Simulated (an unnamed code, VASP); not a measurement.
## One calculation of WS2, two programs

```
CELL_PARAMETERS angstrom
3.14578 0.00000 0.00000
-1.57289 2.72432 0.00000
0.00000 0.00000 17.46202
ATOMIC_POSITIONS crystal
W 0.33333 0.66667 0.00000
S 0.66667 0.33333 0.91028
S 0.66667 0.33333 0.08972
```

Change from the starting cell: strain along c alone, the other axes held, atoms relaxed: +3.0 %.

Alike in both runs: functional PBEsol; k mesh 12 × 12 × 2; occupations gaussian, width 0.02 eV; no spin polarisation.

The unnamed code relaxed the structure, and its values are those at the end. VASP's run is a single point on that final structure, the one shown.

|  | VASP | unnamed code |
| --- | --- | --- |
| version | VASP 6.6.1 | unnamed code |
| potentials or method | VASP PAW PBE potentials, release 64 (W_sv, S) | scalar-relativistic, plane waves, PAW |
| plane-wave cutoff (eV) | 520 | 420 |
| valence electrons in the cell | 26 | 26 |

|  | VASP | unnamed code | unnamed code less VASP |
| --- | --- | --- | --- |
| gap on the k mesh at the Fermi level (eV) | 1.94 | 1.94 | -0.005 |
| least direct gap on the mesh (eV) | 1.94 | 1.94 | -0.005 |
| rms of the force components (eV/Å) | 0.012 | 0.001 | -0.0106 |

VASP's potentials were made for PBE, not for PBEsol. The unnamed code's warnings: stress scf threshold loose.

Spin-orbit coupling is off throughout.

Cost of the runs:

|  | unnamed code | VASP |
| --- | --- | --- |
| wall time | 30 s | not given |
| run on | 1 thread | 1 core |
| processor | Intel Xeon Platinum 8259CL (Skylake/Cascade Lake) | AMD EPYC 7R43 (Zen 3) |
| launch command | `dft run input.yaml --threads 1 --pin off --max-ram 2560MiB --backend cpu --events-out ev --progress --plain --runs-dir out` | `mpirun -np 1 vasp_std > vasp.out` |

Each run was timed once on a shared host, so it is rough. The unnamed code's time covers its whole relaxation, of 4 steps. The unnamed code was a development build. These times show the scale of the cost.
